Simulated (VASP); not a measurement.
# NaH20BrO10 in VASP: notebook

The runs below take NaH20BrO10 through single point, with r2SCAN+D3(BJ).

Everything below comes from runs of VASP 6.6.1. Logs are shortened: lines on timing, memory, paths and dates and some standing lists are left out, and cuts for length are marked.

## Step 1: The cell of the first run

The cell holds a disordered packing, 32 atoms: a = 7.233 Å, b = 7.233 Å, c = 7.233 Å, α = 90.00°, β = 90.00°, γ = 90.00°.

## Step 2: Single point, r2SCAN+D3(BJ)

Contents of POSCAR:

```
NaH20BrO10
1.0
    7.2329760000      0.0000000000      0.0000000000
    0.0000000000      7.2329760000      0.0000000000
    0.0000000000      0.0000000000      7.2329760000
O H Na Br
10 20 1 1
Direct
    0.0212775488      1.0953444336      0.9464154174
   -0.0002350347      0.0458455828      0.4296295190
    0.2844057550      0.3347584729      0.2253152782
    0.6961726404      0.2552199814      0.4690185617
   -0.0080741316      0.6126385598      0.3482798782
    0.7044818067      0.4471465134      0.0376055444
    0.5626453067      0.8754902546      0.8346495274
    0.4536860070      0.5343996717      0.6393772079
    0.4136056860      0.2164669149      0.8705268758
    0.9013164153      0.7029886453      0.8156255461
    0.1493023065      1.1080639560      0.9060032827
   -0.0095672929      0.9624530760      0.9348987194
   -0.0478364645      0.0884145060      0.5471468452
    0.1365966097      0.0334440485      0.4506582076
    0.3538377564      0.4476304083      0.2166742984
    0.3429846857      0.2586763733      0.1316470565
    0.6257866748      0.3468143680      0.5410082931
    0.6047856373      0.1692802520      0.4241822453
    0.1006777846      0.6831766067      0.3080059992
   -0.1107289724      0.6989930562      0.3403854790
    0.6330589235      0.5295883741      0.1143236200
    0.6279987657      0.3474779952     -0.0018802772
    0.5319663718      0.8589548756      0.9622595181
    0.6882091134      0.8712734565      0.8170772307
    0.4928538405      0.6346626893      0.7125282871
    0.4046190669      0.5798443130      0.5229521016
    0.4039830908      0.3017430170      0.7693928474
    0.4667511685      0.1041894789      0.8381750472
    0.9429451999      0.6405109045      0.7024770993
    0.8465948180      0.6048271140      0.8775917409
    0.9370002057      0.2992820659      0.2268913930
    0.4455289220      0.7635169811      0.2533950064
```

Contents of INCAR.step1:

```
SYSTEM = NaH20BrO10
ALGO = Normal
EDIFF = 1E-4
ENCUT = 520
GGA = PE
ISMEAR = -1
LASPH = .TRUE.
LCHARG = .FALSE.
LREAL = Auto
LWAVE = .TRUE.
NBANDS = 69
NELM = 80
PREC = Accurate
SIGMA = 0.02
```

Contents of INCAR.step2:

```
SYSTEM = NaH20BrO10
ALGO = Normal
EDIFF = 1E-6
ENCUT = 520
ISIF = 2
ISMEAR = -1
ISTART = 1
IVDW = 12
LASPH = .TRUE.
LCHARG = .FALSE.
LMIXTAU = .TRUE.
LREAL = Auto
LWAVE = .FALSE.
METAGGA = R2SCAN
NBANDS = 69
NELM = 80
PREC = Accurate
SIGMA = 0.02
VDW_A1 = 0.49484001
VDW_A2 = 5.73083694
VDW_S6 = 1.0
VDW_S8 = 0.78981345
```

Contents of KPOINTS:

```
k-points
0
G
  1 1 1
  0 0 0
```

Potentials or basis: VASP PAW PBE potentials, release 64 (O, H, Na_pv, Br).

Command:

```
$ cat potpaw_PBE.64/O/POTCAR potpaw_PBE.64/H/POTCAR potpaw_PBE.64/Na_pv/POTCAR potpaw_PBE.64/Br/POTCAR > POTCAR
$ cp INCAR.step1 INCAR
$ mpirun -np 1 vasp_gam > vasp.out
$ cp INCAR.step2 INCAR
$ mpirun -np 1 vasp_gam > vasp.out
```

OUTCAR:

```text
SYSTEM = NaH20BrO10
   EDIFF = 1E-6
   ENCUT = 520
   ISIF = 2
   ISMEAR = -1
   ISTART = 1
   IVDW = 12
   LASPH = .TRUE.
   LREAL = Auto
   METAGGA = R2SCAN
   NELM = 80
   PREC = Accurate
 IVDW          = 12

 ion  position               nearest neighbor table
   1  0.021  0.095  0.946-  11 0.98  12 0.99
   2  1.000  0.046  0.430-  13 0.97  14 1.01
   3  0.284  0.335  0.225-  15 0.96  16 0.97
   4  0.696  0.255  0.469-  18 0.96  17 0.98
   5  0.992  0.613  0.348-  20 0.97  19 0.98
   6  0.704  0.447  0.038-  22 0.95  21 0.96
   7  0.563  0.875  0.835-  24 0.92  23 0.96
   8  0.454  0.534  0.639-  25 0.94  26 0.97
   9  0.414  0.216  0.871-  28 0.93  27 0.96
  10  0.901  0.703  0.816-  30 0.93  29 0.98
  11  0.149  0.108  0.906-   1 0.98
  12  0.990  0.962  0.935-   1 0.99
  13  0.952  0.088  0.547-   2 0.97
  14  0.137  0.033  0.451-   2 1.01
  15  0.354  0.448  0.217-   3 0.96
  16  0.343  0.259  0.132-   3 0.97
[... 12 lines left out ...]
  29  0.943  0.641  0.702-  10 0.98
  30  0.847  0.605  0.878-  10 0.93
  31  0.937  0.299  0.227-
  32  0.446  0.764  0.253-

  LATTYP: Found a simple cubic cell.
 ALAT       =     7.2329760000

  Lattice vectors:

 A1 = (   7.2329760000,   0.0000000000,   0.0000000000)
 A2 = (   0.0000000000,   7.2329760000,   0.0000000000)
 A3 = (   0.0000000000,   0.0000000000,   7.2329760000)

Analysis of symmetry for initial positions (statically):
=====================================================================
 Subroutine PRICEL returns:
 Original cell was already a primitive cell.

 Routine SETGRP: Setting up the symmetry group for a
 simple cubic supercell.

 Subroutine GETGRP returns: Found  1 space group operations
 (whereof  1 operations were pure point group operations)
 out of a pool of 48 trial point group operations.

The static configuration has the point symmetry C_1 .

Analysis of symmetry for dynamics (positions and initial velocities):
=====================================================================
 Subroutine PRICEL returns:
 Original cell was already a primitive cell.

 Routine SETGRP: Setting up the symmetry group for a
 simple cubic supercell.

 Subroutine GETGRP returns: Found  1 space group operations
 (whereof  1 operations were pure point group operations)
 out of a pool of 48 trial point group operations.

The dynamic configuration has the point symmetry C_1 .

 Subroutine INISYM returns: Found  1 space group operations
 (whereof  1 operations are pure point group operations),
 and found     1 'primitive' translations

----------------------------------------------------------------------------------------

                                     Primitive cell

  volume of cell :     378.4000

  direct lattice vectors                    reciprocal lattice vectors
     7.232976000  0.000000000  0.000000000     0.138255678  0.000000000  0.000000000
     0.000000000  7.232976000  0.000000000     0.000000000  0.138255678  0.000000000
     0.000000000  0.000000000  7.232976000     0.000000000  0.000000000  0.138255678

  length of vectors
     7.232976000  7.232976000  7.232976000     0.138255678  0.138255678  0.138255678

  position of ions in fractional coordinates (direct lattice)
     0.021277549  0.095344434  0.946415417
     0.999764965  0.045845583  0.429629519
     0.284405755  0.334758473  0.225315278
     0.696172640  0.255219981  0.469018562
     0.991925868  0.612638560  0.348279878
     0.704481807  0.447146513  0.037605544
[... 24 lines left out ...]
     0.937000206  0.299282066  0.226891393
     0.445528922  0.763516981  0.253395006

  ion indices of the primitive-cell ions
   primitive index   ion index
                 1           1
                 2           2
                 3           3
                 4           4
                 5           5
                 6           6
[... 24 lines left out ...]
                31          31
                32          32

----------------------------------------------------------------------------------------

 KPOINTS: k-points

Automatic generation of k-mesh.
 Grid dimensions read from file:
 generate k-points for:    1    1    1

 Generating k-lattice:

  Cartesian coordinates                     Fractional coordinates (reciprocal lattice)
     0.138255678  0.000000000  0.000000000     1.000000000  0.000000000  0.000000000
     0.000000000  0.138255678  0.000000000     0.000000000  1.000000000  0.000000000
     0.000000000  0.000000000  0.138255678     0.000000000  0.000000000  1.000000000

  Length of vectors
     0.138255678  0.138255678  0.138255678

  Shift w.r.t. Gamma in fractional coordinates (k-lattice)
     0.000000000  0.000000000  0.000000000

 Subroutine IBZKPT returns following result:
 ===========================================

 Found      1 irreducible k-points:

 Following reciprocal coordinates:
            Coordinates               Weight
  0.000000  0.000000  0.000000      1.000000
   k-points           NKPTS =      1   k-points in BZ     NKDIM =      1   number of bands    NBANDS=     69
   number of dos      NEDOS =    301   number of ions     NIONS =     32
   total plane-waves  NPLWV = 157464
   dimension x,y,z NGX =    54 NGY =   54 NGZ =   54
   dimension x,y,z NGXF=   108 NGYF=  108 NGZF=  108
   ions per type =              10  20   1   1
   NGX,Y,Z   is equivalent  to a cutoff of  12.41, 12.41, 12.41 a.u.
   NGXF,Y,Z  is equivalent  to a cutoff of  24.82, 24.82, 24.82 a.u.
 SYSTEM =  NaH20BrO10
   PREC   = accura    normal or accurate (medium, high low for compatibility)
   ISTART =      1    job   : 0-new  1-cont  2-samecut
   ICHARG =      0    charge: 1-file 2-atom 10-const
   ISPIN  =      1    spin polarized calculation?
   LNONCOLLINEAR =      F non collinear calculations
   LSORBIT =      F    spin-orbit coupling
   LASPH  =      T    aspherical Exc in radial PAW
   ENCUT  =  520.0 eV  38.22 Ry    6.18 a.u.  13.45 13.45 13.45*2*pi/ulx,y,z
   NELM   =     80;   NELMIN=  2; NELMDL=  0     # of ELM steps
   EDIFF  = 0.1E-05   stopping-criterion for ELM
   LREAL  =      T    real-space projection
   EDIFFG = 0.1E-04   stopping-criterion for IOM
   NSW    =      0    number of steps for IOM
   IBRION =     -1    ionic relax: 0-MD 1-quasi-New 2-CG
   NFREE  =      0    steps in history (QN), initial steepest desc. (CG)
   ISIF   =      2    stress and relaxation
   ISYM   =      2    0-nonsym 1-usesym 2-fastsym
   POTIM  = 0.5000    time-step for ionic-motion
   TEBEG  =    0.0;   TEEND  =   0.0 temperature during run
   PSTRESS=    0.0 pullay stress
   NELECT =      94.0000    total number of electrons
   NUPDOWN=      -1.0000    fix difference up-down
   EMIN   =  10.00;   EMAX   =-10.00  energy-range for DOS
   EFERMI =   0.00;   METHOD = LEGACY
   ISMEAR =    -1;   SIGMA  =   0.02  broadening in eV -4-tet -1-fermi 0-gaus
   EFERMI_NEDOS =   21; number of points for ismear=-14 and -15
   IALGO  =     38    algorithm
   IMIX   =      4    mixing-type and parameters
     AMIX     =   0.40;   BMIX     =  1.00
     AMIX_MAG =   1.60;   BMIX_MAG =  1.00
  volume/ion in A,a.u.               =      11.82        79.80
  Fermi-wavevector in a.u.,A,eV,Ry     =   1.029123  1.944760 14.409838  1.059093
  Thomas-Fermi vector in A             =   2.163154
   LORBIT       =      0    0 simple, 1 ext, 2 COOP (PROOUT), +10 PAW based schemes
   METAGGA = R2SCAN    functional components
   LHFCALC =     F    Hartree Fock is set to
   AEXX    =    0.0000 exact exchange contribution
   IVDW    =    12    specifies the selected vdW correction
   LEPSILON=     F    determine dielectric tensor
   LRPA    =     F    only Hartree local field effects (RPA)
 non-spin polarized calculation
  energy-cutoff  :      520.00
  volume of cell :      378.40
 maximum number of plane-waves:      5066
 NGX is ok and might be reduce to    54

 number of electron      93.9999996 magnetization

 Free energy of the ion-electron system (eV)
  ---------------------------------------------------
  ext. energy  EPLUGINS =         0.00000000
  ---------------------------------------------------
  free energy    TOTEN  =      -177.87190241 eV

  energy without entropy =     -177.87190241  energy(sigma->0) =     -177.87190241

 E-fermi :  -2.8217     XC(G=0):  -6.9830

 val. band max:       -3.3731347849   @ k =   0.0000   0.0000   0.0000
 cond. band min:       1.1528268074   @ k =   0.0000   0.0000   0.0000
 fundamental gap:      4.5259615923
 Fermi energy:        -2.8217020152

 k-point     1 :       0.0000    0.0000    0.0000
  band No.  band energies     occupation
      1     -24.6619      2.00000
      2     -24.6423      2.00000
      3     -24.6211      2.00000
      4     -24.3574      2.00000
      5     -23.9786      2.00000
      6     -23.9574      2.00000
[... 51 lines left out ...]
     58       6.0788      0.00000
     59       6.2289      0.00000
 [bands above 59 left out]

------------------------ aborting loop because EDIFF is reached ----------------------------------------

 Edisp (eV)   -0.63576

 E8    (eV) :    -0.1162

  FORCE on cell =-STRESS in cart. coord.  units (eV):
  Direction    XX          YY          ZZ          XY          YZ          ZX
  --------------------------------------------------------------------------------------
  -------------------------------------------------------------------------------------
  Total       0.17417     1.14869     0.43378    -0.07331    -0.94410    -0.97154
  in kB       0.73747     4.86367     1.83667    -0.31042    -3.99739    -4.11358
  external pressure =        2.48 kB  Pullay stress =        0.00 kB

 VOLUME and BASIS-vectors are now :
 -----------------------------------------------------------------------------
  energy-cutoff  :      520.00
  volume of cell :      378.40
      direct lattice vectors                 reciprocal lattice vectors
     7.232976000  0.000000000  0.000000000     0.138255678  0.000000000  0.000000000
     0.000000000  7.232976000  0.000000000     0.000000000  0.138255678  0.000000000
     0.000000000  0.000000000  7.232976000     0.000000000  0.000000000  0.138255678

 POSITION                                       TOTAL-FORCE (eV/Angst)
 -----------------------------------------------------------------------------------
      0.15390      0.68962      6.84540        -0.208845     -0.849731     -0.079771
      7.23128      0.33160      3.10750         1.977013     -0.210837      0.378727
      2.05710      2.42130      1.62970        -0.135888     -0.706156      0.027625
      5.03540      1.84600      3.39240        -0.216396      0.441027      0.355626
      7.17458      4.43120      2.51910         0.017807      0.240278     -0.109882
      5.09550      3.23420      0.27200         1.380203      0.250968      0.074617
[... 24 lines left out ...]
      6.77730      2.16470      1.64110         0.324292      0.085591      0.021684
      3.22250      5.52250      1.83280         0.022682      0.221330     -0.041233
 -----------------------------------------------------------------------------------
    total drift:                                0.024889      0.012077     -0.018675

  FREE ENERGIE OF THE ION-ELECTRON SYSTEM (eV)
  ---------------------------------------------------
  free  energy   TOTEN  =      -178.5076597771 eV

  energy  without entropy=     -178.5076597771  energy(sigma->0) =     -178.50765978
```

Wall time 2.6 min (1 thread of Intel Xeon Platinum 8559C (Emerald Rapids), shared host); peak memory 0.43 GiB.

What came out:

* Free energy: -178.5077 eV
* Pressure: 0.2 GPa
* Largest force: 3.437 eV/Å
* Band gap on the k mesh: 4.53 eV
* Dispersion energy per atom: -0.020 eV

Forces in eV/Å, atoms in the order of the input:
```
O   -0.209 -0.850 -0.080
O    1.977 -0.211  0.379
O   -0.136 -0.706  0.028
O   -0.216  0.441  0.356
O    0.018  0.240 -0.110
O    1.380  0.251  0.075
O   -3.297  0.606 -0.761
O   -0.461 -2.171 -0.722
O   -1.303  1.894  1.599
O    1.407  1.241 -2.064
H   -0.179  0.032  0.163
H    0.398  0.855 -0.017
H   -0.191  0.040 -0.081
H   -1.631  0.047 -0.391
H   -0.025  0.711  0.143
H   -0.285 -0.067 -0.169
H    0.146 -0.079 -0.348
H   -0.142 -0.147 -0.032
H   -0.412 -0.300  0.175
H    0.305 -0.064  0.071
H   -0.485  0.293  0.226
H   -0.903 -0.498 -0.466
H    0.076 -0.389  0.972
H    3.105 -0.437 -0.217
H    0.406  1.549  0.727
H    0.194  0.329  0.142
H    0.122  0.495 -0.508
H    1.267 -2.348 -1.107
H    0.063  0.774  0.271
H   -1.337 -1.839  1.765
Na   0.324  0.086  0.022
Br   0.023  0.221 -0.041
```

Stress tensor (GPa, compression positive):
```
 0.07 -0.03 -0.41
-0.03  0.49 -0.40
-0.41 -0.40  0.18
```

Caveat: the k points lie up to 0.87 Å⁻¹ apart; the PAW data sets were made with another functional, which shifts forces and pressure a little.

## Step 3: Single point, r2SCAN+D3(BJ)

Contents of POSCAR:

```
NaH20BrO10
1.0
    7.2329760000      0.0000000000      0.0000000000
    0.0000000000      7.2329760000      0.0000000000
    0.0000000000      0.0000000000      7.2329760000
O H Na Br
10 20 1 1
Direct
    0.0146412763      1.0943351672      0.9446872214
    0.0012166500      0.0453478623      0.4383258012
    0.2958809762      0.3403854790      0.2196882722
    0.6969192211      0.2542383661      0.4614974528
   -0.0045486118      0.6103435156      0.3516533167
    0.7034172379      0.4443537487      0.0393890426
    0.5636269220      0.8812831675      0.8422674152
    0.4605987909      0.5313027445      0.6296440082
    0.4178639608      0.2104251417      0.8686189474
    0.9030584368      0.6968224421      0.8164689057
    0.1430254988      1.1021327874      0.9043995169
   -0.0127886502      0.9585266148      0.9481574389
   -0.0571825484      0.0966683700      0.5488888668
    0.1334858570      0.0018388005      0.4475889316
    0.3549438018      0.4562852137      0.1881245009
    0.3359474717      0.2545425286      0.1305963133
    0.6288282997      0.3423763607      0.5398745966
    0.6000849443      0.1776861972      0.4152785797
    0.0935023150      0.6872413236      0.3039689334
   -0.1129687144      0.6837572805      0.3319933593
    0.6284273583      0.5200763835      0.1220521124
    0.6217910857      0.3515150610     -0.0056684828
    0.5487782622      0.8373316875      0.9743015876
    0.6883611946      0.8829560612      0.8349260387
    0.4994348108      0.6373725006      0.6980252665
    0.3995312579      0.5924532309      0.5274315856
    0.4198271915      0.2940836524      0.7696970099
    0.4724611280      0.0971937416      0.8314143445
    0.9390463898      0.6571707137      0.6936287359
    0.8365436302      0.6082282037      0.8800388664
    0.9332949536      0.3004157625      0.2353526405
    0.4441601908      0.7629777840      0.2496621031
```

Contents of INCAR.step1:

```
SYSTEM = NaH20BrO10
PREC = Accurate ; ENCUT = 520
ISMEAR = -1 ; SIGMA = 0.02
LREAL = Auto ; LASPH = .TRUE.
NELM = 60 ; NBANDS = 69
GGA = PE ; ALGO = Normal
EDIFF = 1E-4 ; LWAVE = .TRUE.
LCHARG = .FALSE.
```

Contents of INCAR.step2:

```
SYSTEM = NaH20BrO10
PREC = Accurate ; ENCUT = 520
EDIFF = 1E-7 ; ISMEAR = -1
SIGMA = 0.02 ; LREAL = Auto
LASPH = .TRUE. ; NELM = 60
ALGO = Normal ; ISIF = 2
LWAVE = .FALSE. ; LCHARG = .FALSE.
METAGGA = R2SCAN ; LMIXTAU = .TRUE.
IVDW = 12 ; VDW_S6 = 1.0
VDW_S8 = 0.78981345 ; VDW_A1 = 0.49484001
VDW_A2 = 5.73083694 ; NBANDS = 69
ISTART = 1
```

Contents of KPOINTS:

```
regular mesh
0
G
  1 1 1
  0 0 0
```

Potentials or basis: VASP PAW PBE potentials, release 64 (O, H, Na_pv, Br).

Command:

```
$ cat potpaw_PBE.64/O/POTCAR potpaw_PBE.64/H/POTCAR potpaw_PBE.64/Na_pv/POTCAR potpaw_PBE.64/Br/POTCAR > POTCAR
$ cp INCAR.step1 INCAR
$ mpirun -np 1 vasp_gam > vasp.out
$ cp INCAR.step2 INCAR
$ mpirun -np 1 vasp_gam > vasp.out
```

Wall time 3.1 min (1 thread of Intel Xeon Platinum 8559C (Emerald Rapids), shared host); peak memory 0.45 GiB.

It converged, with:

```yaml
Free_energy: -178.1798 eV
Pressure: 0.5 GPa
Largest_force: 4.439 eV/Å
Band_gap_on_the_k_mesh: 4.60 eV
Dispersion_energy_per_atom: -0.020 eV
```

Forces on the atoms (eV/Å):
```
O   -0.207 -1.413  0.134
O    1.265 -0.550 -0.516
O   -0.720  0.541  1.189
O   -0.020  0.693  0.779
O   -0.092 -0.326  0.119
O    0.863  0.718  0.526
O   -3.824 -0.624  1.595
O   -0.204 -0.623 -0.103
O   -0.784  0.429  1.782
O    1.661  2.592 -1.326
H   -0.146  0.121  0.121
H    0.405  1.338 -0.217
H    0.868 -0.419 -0.207
H   -1.987  0.885  0.605
H   -0.194  0.136  0.093
H    0.401 -0.844 -1.217
H    0.272  0.139 -0.420
H   -0.472 -0.575 -0.392
H    0.403 -0.076 -0.058
H   -0.472  0.316  0.094
H   -0.017  0.148 -0.017
H   -0.812 -0.822 -0.620
H   -0.560  0.420 -1.011
H    4.340 -0.060 -0.927
H    0.525  0.647  0.919
H   -0.069 -0.351 -0.536
H   -0.153  1.406 -1.348
H    0.797 -1.609 -0.332
H   -0.189 -0.193  0.329
H   -1.338 -2.334  1.038
Na   0.443 -0.023 -0.090
Br   0.017  0.310  0.017
```

Stress tensor (GPa, compression positive):
```
 0.75  0.54  0.01
 0.54  0.62 -0.18
 0.01 -0.18  0.10
```

Levels at points of the mesh, in eV from the valence-band top:
| k point | band 44 | band 45 | band 46 | band 47 | band 48 | band 49 | band 50 | band 51 |
| --- | --- | --- | --- | --- | --- | --- | --- | --- |
| (0.00, 0.00, 0.00) | -0.78 | -0.33 | -0.18 | 0.00 | 4.60 | 7.09 | 7.67 | 7.72 |

Caveat: the k points lie up to 0.87 Å⁻¹ apart; the PAW data sets were made with another functional, which shifts forces and pressure a little.

(Part 1 of 2 ends here.)
